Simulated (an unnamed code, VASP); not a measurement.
## Two plane-wave programs on Rh

```
CELL_PARAMETERS angstrom
-2.36421 2.36421 1.33938
2.36421 -2.36421 1.33938
2.36421 2.36421 -1.33938
ATOMIC_POSITIONS crystal
Rh 0.00000 0.00000 0.00000
Rh 0.75000 0.25000 0.50000
```

Alike in both runs: task relaxation of cell and atoms; functional PBEsol; k mesh 24 × 24 × 24; occupations gaussian, width 0.1 eV; no spin polarisation.

|  | VASP | unnamed code |
| --- | --- | --- |
| version | VASP 6.6.1 | unnamed code |
| potentials or method | VASP PAW PBE potentials, release 64 (Rh_pv) | scalar-relativistic, plane waves, PAW |
| plane-wave cutoff (eV) | 500 | 420 |
| valence electrons in the cell | 30 | 34 |

|  | VASP | unnamed code | unnamed code less VASP |
| --- | --- | --- | --- |
| gap on the k mesh at the Fermi level, each at its own relaxed structure (eV) | none | none | - |
| relaxed volume (Å³/atom) | 14.97 | 14.97 | -0.002 |
| relaxed length of the cell vector where the two differ most in proportion (Å) | 3.600 | 3.599 | -0.0005 |

VASP's potentials were made for PBE, not for PBEsol. A gap of «none» marks a metal or a gap that the smearing closes. VASP's potentials hold 30 valence electrons a cell and the unnamed code's 34, so a difference there can come from the potentials and not from the codes.
